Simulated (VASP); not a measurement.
**BAs: single point with PBE**

BAs:

```
CELL_PARAMETERS angstrom
0.00000 2.40467 2.40467
2.40467 0.00000 2.40467
2.40467 2.40467 0.00000
ATOMIC_POSITIONS crystal
B 0.75000 0.75000 0.75000
As 0.00000 0.00000 0.00000
```

- Program: VASP 6.6.1
- Task: single point
- Functional: PBE
- Potentials or basis: VASP PAW PBE potentials, release 64 (B, As)
- Cutoff: 500 eV
- k mesh: 8 × 8 × 8, shifted
- Occupations: fermi-dirac, width 0.01 eV
- Spin: no spin polarisation
- Dipole correction: no
- Further INCAR settings: ALGO = Normal; EDIFF = 1e-06; NBANDS = 11; ISYM = 0

* Pressure: 0.6 GPa
* Band gap on the k mesh: 1.52 eV (least direct gap 3.48 eV)

Levels at points of the mesh, in eV from the valence-band top:
| k point | band 2 | band 3 | band 4 | band 5 | band 6 | band 7 |
| --- | --- | --- | --- | --- | --- | --- |
| (0.06, 0.06, 0.06) | -0.51 | 0.00 | 0.00 | 3.48 | 3.54 | 3.54 |

It took 5.8 min on 1 thread of Intel(R) Xeon(R) Processor (Emerald Rapids), with other jobs on the host, peak memory 0.42 GiB.

Caveat: a shifted mesh leaves out Γ, where band edges can lie. A k mesh can miss the band edges.
